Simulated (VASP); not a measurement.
A run of VASP 6.6.1 is set up as follows.

POSCAR

```
HfN
1.0
    0.0000000000      2.1927081237      2.1927081237
    2.1927081237      0.0000000000      2.1927081237
    2.1927081237      2.1927081237      0.0000000000
Hf N
1 1
Direct
    0.0000000000      0.0000000000      0.0000000000
    0.5000000000      0.5000000000      0.5000000000
```

File INCAR.step1:

```
SYSTEM = HfN
PREC = Accurate ; ENCUT = 520
ISMEAR = 0 ; SIGMA = 0.1
LREAL = .FALSE. ; LASPH = .TRUE.
NELM = 60 ; NBANDS = 14
GGA = PE ; ALGO = Normal
EDIFF = 1E-4 ; LWAVE = .TRUE.
LCHARG = .FALSE.
```

INCAR.step2

```
SYSTEM = HfN
PREC = Accurate ; ENCUT = 520
EDIFF = 1E-6 ; ISMEAR = 0
SIGMA = 0.1 ; LREAL = .FALSE.
LASPH = .TRUE. ; NELM = 60
ALGO = Normal ; ISIF = 2
LWAVE = .FALSE. ; LCHARG = .FALSE.
METAGGA = R2SCAN ; LMIXTAU = .TRUE.
NBANDS = 14 ; ISTART = 1
```

Contents of KPOINTS:

```
Automatic mesh
0
G
  16 16 16
  0 0 0
```

Potentials or basis: VASP PAW PBE potentials, release 64 (Hf_pv, N).

Launch:

```bash
$ cat potpaw_PBE.64/Hf_pv/POTCAR potpaw_PBE.64/N/POTCAR > POTCAR
$ cp INCAR.step1 INCAR
$ mpirun -np 1 vasp_std > vasp.out
$ cp INCAR.step2 INCAR
$ mpirun -np 1 vasp_std > vasp.out
```

Q: Estimate the pressure.

A: 29.6 GPa.

Q: Predict the band gap on the k mesh.

A: Zero (an odd number of electrons rules out a gap without spin polarisation).

Caveat: the cell stands under pressure; the PAW data sets were made with another functional, which shifts forces and pressure a little; spin-orbit coupling is left out, which moves the levels of the heavy elements; an odd number of electrons without spin polarisation forces a metal; a magnetic or distorted state may lie lower.

The r2SCAN single point behind this (2 atoms in its input) took 1.9 min of wall time on one MPI rank of Intel Xeon 8481C. The host was shared with other jobs.
